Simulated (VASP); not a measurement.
A run of VASP 6.6.1:

INCAR

```
SYSTEM = Ti14Sn
PREC = Accurate
ENCUT = 400
EDIFF = 1E-6
ISMEAR = 1
SIGMA = 0.1
LREAL = .FALSE.
LASPH = .TRUE.
NELM = 120
ALGO = Normal
ISIF = 2
LWAVE = .FALSE.
LCHARG = .FALSE.
GGA = PS
NBANDS = 104
GGA_COMPAT = .FALSE.
```

Contents of KPOINTS:

```
Automatic mesh
0
G
  4 4 2
  0 0 0
```

POSCAR

```
Ti14Sn
1.0
    5.8787149800      0.0000000600      0.0000000000
   -2.9393575400      5.0911164800      0.0000000000
    0.0000000000      0.0000000000      9.2970418700
Ti Sn
14 1
Direct
    0.1652206800      0.3342795000      0.1164685100
    0.3392986500      0.1593444900      0.8736556300
    0.1711436600      0.8345470600      0.1217246900
    0.3573170800      0.6693100500      0.3647070600
    0.1668787700      0.8232448600      0.6109058300
    0.3301754600      0.6644091600      0.8711392100
    0.6634585000      0.3259839400      0.1220040800
    0.8324581700      0.1408926900      0.3646855500
    0.6755078800      0.3306737000      0.6111217300
    0.8350028300      0.1686730600      0.8713861700
    0.6682287800      0.8298278600      0.1160464700
    0.8304111800      0.6653261200      0.3654591900
    0.6739558400      0.8253946300      0.6232950200
    0.8409939400      0.6566393200      0.8763659700
    0.1772816000      0.3226181700      0.6131435100
```

Potentials or basis: VASP PAW PBE potentials, release 64 (Ti_sv, Sn_d).

Launch:

```sh
$ cat potpaw_PBE.64/Ti_sv/POTCAR potpaw_PBE.64/Sn_d/POTCAR > POTCAR
$ mpirun -np 1 vasp_std > vasp.out
```

Hardware: 1 thread of Intel(R) Xeon(R) Platinum 8375C CPU @ 2.90GHz (Ice Lake) (shared host).

Problem. Estimate the wall time of this run.

Solution. It took 16 min on 1 thread of Intel(R) Xeon(R) Platinum 8375C CPU @ 2.90GHz (Ice Lake) (shared host), peak memory 0.47 GiB. Counts: scf iterations 23, k points 20.
